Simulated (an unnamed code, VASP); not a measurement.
# One calculation of Ti3Al, two programs

```xyz
4
Lattice="0.0000 3.2318 3.2318 3.2318 0.0000 3.2318 3.2318 3.2318 0.0000" Properties=species:S:1:pos:R:3 pbc="T T T"
Ti    4.8477    4.8477    4.8477
Ti    1.6159    1.6159    1.6159
Ti    0.0000    0.0000    0.0000
Al    3.2318    3.2318    3.2318
```

Alike in both runs: task single point; functional LDA; k mesh 6 × 6 × 6; occupations gaussian, width 0.1 eV; no spin polarisation.

|  | VASP | unnamed code |
| --- | --- | --- |
| version | VASP 6.6.1 | unnamed code |
| potentials or method | VASP PAW LDA potentials, release 64 (Ti_sv, Al), cutoff 520 eV | scalar-relativistic, plane waves, PAW |
| valence electrons in the cell | 39 | 39 |

VASP gave:

| Quantity | Value |
| --- | --- |
| gap on the k mesh at the Fermi level (eV) | none |
| pressure (GPa) | -8.6 |

Problem. What did the unnamed code give for the same quantities?

Solution. gap on the k mesh at the Fermi level (eV): none; pressure (GPa): -8.7.

LDA's correlation is that of Perdew and Zunger in VASP and of Perdew and Wang (1992) in the unnamed code. A gap of «none» marks a metal or a gap that the smearing closes.

Time and hardware:

- unnamed code: 0.42 s of wall time on 4 threads of an Intel Xeon 6975P-C (Granite Rapids), started by `dft run input.yaml --threads 4 --pin off --max-ram 10240MiB --backend cpu --events-out ev --progress --plain --runs-dir out`.

Each run was timed once on a host shared with other jobs, which can slow it. A time includes anything else that the run computed. The unnamed code was a development build. These times show the scale of the cost.
